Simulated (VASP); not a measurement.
# Ag (Pnnm) in VASP: single point with PBEsol

Aim: the single point of Ag with PBEsol.

Everything below comes from runs of VASP 6.6.1. Logs are shortened: lines on timing, memory, paths and dates and some standing lists are left out, and cuts for length are marked.

**1. The cell of the first run**

It takes space group Pnnm (No. 58, orthorhombic). The conventional cell has a = 4.691 Å, b = 4.966 Å, c = 2.867 Å, α = 90.00°, β = 90.00°, γ = 90.00°. Ag (site symmetry m) has 12 Ag at 2.81 to 2.93 Å within 3.7 Å.

**2. Single point, PBEsol (atoms displaced along a vibrational mode)**

Input file INCAR:

```
PREC = Accurate
ENCUT = 500
EDIFF = 1E-6
ISMEAR = 0
SIGMA = 0.15
LREAL = False
LASPH = True
NELM = 120
ALGO = Normal
ISIF = 2
LWAVE = False
LCHARG = False
GGA = PS
NBANDS = 30
GGA_COMPAT = False
```

Input file KPOINTS:

```
Automatic mesh
0
Gamma
  20 14 12
```

Input file POSCAR:

```
Ag
1.0
   -2.8670626684      0.0000000000      0.0000000000
    0.0000000000      0.0000000000     -4.6907149289
    0.0000000000     -4.9658982101      0.0000000000
Ag
4
Direct
    0.5000000000      0.7579945169      0.1666666667
    0.0000000000      0.7420054831      0.6666666667
    0.0000000000      0.2579945169      0.3333333333
    0.5000000000      0.2420054831      0.8333333333
```

Potentials or basis: VASP PAW PBE potentials, release 64 (Ag).

The run is started by

```
> cat potpaw_PBE.64/Ag/POTCAR > POTCAR
> mpirun -np 1 vasp_std > vasp.out
```

OUTCAR:

```text
PREC = Accurate
   ENCUT = 500
   EDIFF = 1E-6
   ISMEAR = 0
   LREAL = False
   LASPH = True
   NELM = 120
   ISIF = 2
   GGA = PS

 ion  position               nearest neighbor table
   1  0.500  0.758  0.167-   4 2.81   2 2.87   2 2.87   2 2.87   2 2.87   3 2.87   3 2.87   3 2.87
                             3 2.87   4 2.93
   2  0.000  0.742  0.667-   3 2.81   1 2.87   1 2.87   1 2.87   1 2.87   4 2.87   4 2.87   4 2.87
                             4 2.87   3 2.93
   3  0.000  0.258  0.333-   2 2.81   4 2.87   4 2.87   4 2.87   4 2.87   1 2.87   1 2.87   1 2.87
                             1 2.87   2 2.93
   4  0.500  0.242  0.833-   1 2.81   3 2.87   3 2.87   3 2.87   3 2.87   2 2.87   2 2.87   2 2.87
                             2 2.87   1 2.93

  LATTYP: Found a simple orthorhombic cell.
 ALAT       =     2.8670626684
 B/A-ratio  =     1.6360698985
 C/A-ratio  =     1.7320508076

  Lattice vectors:

 A1 = (  -2.8670626684,   0.0000000000,   0.0000000000)
 A2 = (   0.0000000000,   0.0000000000,  -4.6907149289)
 A3 = (   0.0000000000,  -4.9658982101,   0.0000000000)

Analysis of symmetry for initial positions (statically):
=====================================================================
 Subroutine PRICEL returns:
 Original cell was already a primitive cell.

 Routine SETGRP: Setting up the symmetry group for a
 simple orthorhombic supercell.

 Subroutine GETGRP returns: Found  8 space group operations
 (whereof  4 operations were pure point group operations)
 out of a pool of  8 trial point group operations.

The static configuration has the point symmetry C_2h.
 The point group associated with its full space group is D_2h.

Analysis of symmetry for dynamics (positions and initial velocities):
=====================================================================
 Subroutine PRICEL returns:
 Original cell was already a primitive cell.

 Routine SETGRP: Setting up the symmetry group for a
 simple orthorhombic supercell.

 Subroutine GETGRP returns: Found  8 space group operations
 (whereof  4 operations were pure point group operations)
 out of a pool of  8 trial point group operations.

The dynamic configuration has the point symmetry C_2h.
 The point group associated with its full space group is D_2h.

 Subroutine INISYM returns: Found  8 space group operations
 (whereof  4 operations are pure point group operations),
 and found     1 'primitive' translations

----------------------------------------------------------------------------------------

                                     Primitive cell

  volume of cell :      66.7842

  direct lattice vectors                    reciprocal lattice vectors
    -2.867062668  0.000000000  0.000000000    -0.348789028  0.000000000  0.000000000
     0.000000000  0.000000000 -4.690714929     0.000000000  0.000000000 -0.213187119
     0.000000000 -4.965898210  0.000000000     0.000000000 -0.201373439  0.000000000

  length of vectors
     2.867062668  4.690714929  4.965898210     0.348789028  0.213187119  0.201373439

  position of ions in fractional coordinates (direct lattice)
     0.500000000  0.757994517  0.166666667
     0.000000000  0.742005483  0.666666667
     0.000000000  0.257994517  0.333333333
     0.500000000  0.242005483  0.833333333

  ion indices of the primitive-cell ions
   primitive index   ion index
                 1           1
                 2           2
                 3           3
                 4           4

----------------------------------------------------------------------------------------

 KPOINTS: Automatic mesh

Automatic generation of k-mesh.
 Grid dimensions read from file:
 generate k-points for:   20   14   12

 Generating k-lattice:

  Cartesian coordinates                     Fractional coordinates (reciprocal lattice)
    -0.017439451  0.000000000  0.000000000     0.050000000  0.000000000  0.000000000
     0.000000000  0.000000000 -0.015227651     0.000000000  0.071428571  0.000000000
     0.000000000 -0.016781120  0.000000000     0.000000000  0.000000000  0.083333333

  Length of vectors
     0.017439451  0.015227651  0.016781120

  Shift w.r.t. Gamma in fractional coordinates (k-lattice)
     0.000000000  0.000000000  0.000000000

 Subroutine IBZKPT returns following result:
 ===========================================

 Found    616 irreducible k-points:

 Following reciprocal coordinates:
            Coordinates               Weight
  0.000000  0.000000  0.000000      1.000000
  0.050000  0.000000  0.000000      2.000000
  0.100000  0.000000  0.000000      2.000000
  0.150000  0.000000  0.000000      2.000000
  0.200000  0.000000  0.000000      2.000000
  0.250000  0.000000  0.000000      2.000000
[... 16 lines left out ...]
  0.000000  0.142857  0.000000      2.000000
  0.050000  0.142857  0.000000      4.000000
 [... further k-points ...]
   k-points           NKPTS =    616   k-points in BZ     NKDIM =    616   number of bands    NBANDS=     30
   number of dos      NEDOS =    301   number of ions     NIONS =      4
   total plane-waves  NPLWV =  31104
   dimension x,y,z NGX =    24 NGY =   36 NGZ =   36
   dimension x,y,z NGXF=    48 NGYF=   72 NGZF=   72
   ions per type =               4
   NGX,Y,Z   is equivalent  to a cutoff of  13.92, 12.76, 12.05 a.u.
   NGXF,Y,Z  is equivalent  to a cutoff of  27.83, 25.52, 24.10 a.u.
 SYSTEM =  unknown system
   PREC   = accura    normal or accurate (medium, high low for compatibility)
   ISTART =      0    job   : 0-new  1-cont  2-samecut
   ICHARG =      2    charge: 1-file 2-atom 10-const
   ISPIN  =      1    spin polarized calculation?
   LNONCOLLINEAR =      F non collinear calculations
   LSORBIT =      F    spin-orbit coupling
   LASPH  =      T    aspherical Exc in radial PAW
   ENCUT  =  500.0 eV  36.75 Ry    6.06 a.u.   5.23  8.55  9.05*2*pi/ulx,y,z
   NELM   =    120;   NELMIN=  2; NELMDL= -5     # of ELM steps
   EDIFF  = 0.1E-05   stopping-criterion for ELM
   LREAL  =      F    real-space projection
   EDIFFG = 0.1E-04   stopping-criterion for IOM
   NSW    =      0    number of steps for IOM
   IBRION =     -1    ionic relax: 0-MD 1-quasi-New 2-CG
   NFREE  =      0    steps in history (QN), initial steepest desc. (CG)
   ISIF   =      2    stress and relaxation
   ISYM   =      2    0-nonsym 1-usesym 2-fastsym
   POTIM  = 0.5000    time-step for ionic-motion
   TEBEG  =    0.0;   TEEND  =   0.0 temperature during run
   PSTRESS=    0.0 pullay stress
   NELECT =      44.0000    total number of electrons
   NUPDOWN=      -1.0000    fix difference up-down
   EMIN   =  10.00;   EMAX   =-10.00  energy-range for DOS
   EFERMI =   0.00;   METHOD = LEGACY
   ISMEAR =     0;   SIGMA  =   0.15  broadening in eV -4-tet -1-fermi 0-gaus
   EFERMI_NEDOS =   21; number of points for ismear=-14 and -15
   IALGO  =     38    algorithm
   IMIX   =      4    mixing-type and parameters
     AMIX     =   0.40;   BMIX     =  1.00
     AMIX_MAG =   1.60;   BMIX_MAG =  1.00
  volume/ion in A,a.u.               =      16.70       112.67
  Fermi-wavevector in a.u.,A,eV,Ry     =   1.424517  2.691947 27.609614  2.029249
  Thomas-Fermi vector in A             =   2.545000
   LORBIT       =      0    0 simple, 1 ext, 2 COOP (PROOUT), +10 PAW based schemes
   GGA     = PS    functional components
   LHFCALC =     F    Hartree Fock is set to
   AEXX    =    0.0000 exact exchange contribution
   IVDW    =     0    specifies the selected vdW correction
   LEPSILON=     F    determine dielectric tensor
   LRPA    =     F    only Hartree local field effects (RPA)
 non-spin polarized calculation
 Gauss-broadening in eV      SIGMA  =   0.15
  energy-cutoff  :      500.00
  volume of cell :       66.78
 maximum number of plane-waves:      1720
 NGX is ok and might be reduce to    24

 number of electron      43.9999999 magnetization

 Free energy of the ion-electron system (eV)
  ---------------------------------------------------
  ext. energy  EPLUGINS =         0.00000000
  ---------------------------------------------------
  free energy    TOTEN  =       -13.21190683 eV

  energy without entropy =      -13.19922082  energy(sigma->0) =      -13.20556383

 E-fermi :   8.5242     XC(G=0): -12.5365

 val. band max:        8.5236127795   @ k =   0.2500   0.2857   0.3333
 cond. band min:       8.5282152205   @ k =   0.3000   0.2857   0.1667
 fundamental gap:      0.0046024410
 Fermi energy:         8.5241553453

 k-point     1 :       0.0000    0.0000    0.0000
  band No.  band energies     occupation
      1       0.5383      2.00000
      2       1.9980      2.00000
      3       2.0730      2.00000
      4       2.4184      2.00000
      5       2.4374      2.00000
      6       3.6659      2.00000
[... 22 lines left out ...]
     29      19.0539      0.00000
     30      19.2581      0.00000

 k-point     2 :       0.0500    0.0000    0.0000
  band No.  band energies     occupation
      1       0.5916      2.00000
      2       2.0302      2.00000
      3       2.1100      2.00000
      4       2.4421      2.00000
      5       2.4541      2.00000
      6       3.6203      2.00000
[... 22 lines left out ...]
     29      18.8873      0.00000
     30      19.0776      0.00000

 k-point     3 :       0.1000    0.0000    0.0000
  band No.  band energies     occupation
      1       0.7491      2.00000
      2       2.1222      2.00000
      3       2.2176      2.00000
      4       2.4547      2.00000
      5       2.5544      2.00000
      6       3.5394      2.00000
[... 22 lines left out ...]
     29      18.3532      0.00000
     30      19.1450      0.00000

 k-point     4 :       0.1500    0.0000    0.0000
  band No.  band energies     occupation
      1       1.0028      2.00000
      2       2.2600      2.00000
      3       2.3853      2.00000
      4       2.4706      2.00000
      5       2.6993      2.00000
      6       3.4393      2.00000
[... 616 lines left out ...]
     29      16.2185      0.00000
     30      16.2185      0.00000

 k-point    23 :       0.0000    0.1429    0.0000
  band No.  band energies     occupation
      1       0.6997      2.00000
      2       2.0297      2.00000
      3       2.1221      2.00000
      4       2.1300      2.00000
      5       2.7832      2.00000
      6       3.5362      2.00000
[... 22 lines left out ...]
     29      19.5439      0.00000
     30      19.7807      0.00000

 k-point    24 :       0.0500    0.1429    0.0000
  band No.  band energies     occupation
      1       0.7522      2.00000
      2       2.0634      2.00000
      3       2.1546      2.00000
      4       2.1598      2.00000
      5       2.8052      2.00000
      6       3.5314      2.00000
[... 22 lines left out ...]
     29      19.3854      0.00000
     30      19.8163      0.00000

 [... further k-points ...]

------------------------ aborting loop because EDIFF is reached ----------------------------------------

  FORCE on cell =-STRESS in cart. coord.  units (eV):
  Direction    XX          YY          ZZ          XY          YZ          ZX
  --------------------------------------------------------------------------------------
  -------------------------------------------------------------------------------------
  Total       -0.1329260     -0.1681148      0.1297543      0.0000000      0.0000000      0.0000000
  in kB       -3.1889409     -4.0331336      3.1128497      0.0000000      0.0000000      0.0000000
  external PRESSURE =      -1.3697416 kB  Pullay stress =       0.0000000 kB

 VOLUME and BASIS-vectors are now :
 -----------------------------------------------------------------------------
  energy-cutoff  :      500.00
  volume of cell :       66.78
      direct lattice vectors                 reciprocal lattice vectors
    -2.867062668  0.000000000  0.000000000    -0.348789028  0.000000000  0.000000000
     0.000000000  0.000000000 -4.690714929     0.000000000  0.000000000 -0.213187119
     0.000000000 -4.965898210  0.000000000     0.000000000 -0.201373439  0.000000000

 POSITION                                       TOTAL-FORCE (eV/Angst)
 -----------------------------------------------------------------------------------
     -1.43353     -0.82765     -3.55554         0.000000     -0.016377      0.124395
      0.00000     -3.31060     -3.48054         0.000000     -0.016377     -0.124395
      0.00000     -1.65530     -1.21018         0.000000      0.016377      0.124395
     -1.43353     -4.13825     -1.13518         0.000000      0.016377     -0.124395
 -----------------------------------------------------------------------------------
    total drift:                               -0.000000     -0.000000     -0.000000

  FREE ENERGIE OF THE ION-ELECTRON SYSTEM (eV)
  ---------------------------------------------------
  free  energy   TOTEN  =       -13.2119068272 eV

  energy  without entropy=      -13.1992208249  energy(sigma->0) =      -13.20556383
```

Wall time 5.1 min (1 thread of Intel Xeon 6975P-C (Granite Rapids), shared host); peak memory 0.84 GiB.

What came out:

```
Free energy            : -13.2119 eV
Pressure               : -0.1 GPa
Largest force          : 0.125 eV/Å
Band gap on the k mesh : zero (bands 22 and 23 overlap by 5.06 eV)
```

Forces on the atoms (eV/Å):
```
Ag   0.000 -0.016  0.124
Ag   0.000 -0.016 -0.124
Ag   0.000  0.016  0.124
Ag   0.000  0.016 -0.124
```

Stress tensor (GPa, compression positive):
```
-0.32  0.00  0.00
 0.00 -0.40  0.00
 0.00  0.00  0.31
```

Levels at points of the mesh, in eV from the Fermi level:
```
           k point  band 20  band 21  band 22  band 23  band 24  band 25
(0.00, 0.00, 0.00)    -2.87    -2.79    -0.55     0.11     1.59     3.65
(0.50, 0.00, 0.00)    -2.90    -0.55    -0.55     5.50     5.50     6.13
(0.00, 0.50, 0.00)    -3.13    -2.85    -2.85     0.69     0.69     4.70
(0.50, 0.50, 0.00)    -2.87     0.89     0.89     1.05     1.05     7.83
(0.00, 0.00, 0.50)    -3.73    -2.94    -2.94     2.89     2.89     4.18
(0.50, 0.00, 0.50)    -2.79     0.08     0.08     1.59     1.59     6.94
(0.00, 0.50, 0.50)    -3.34    -2.35    -2.35    -2.24    -2.24    10.98
(0.50, 0.50, 0.50)    -2.83     0.64     0.64     0.74     0.74     4.65
```

Caveat: the cell differs from its parent crystal (atoms displaced along a vibrational mode); the PAW data sets were made with another functional, which shifts forces and pressure a little.
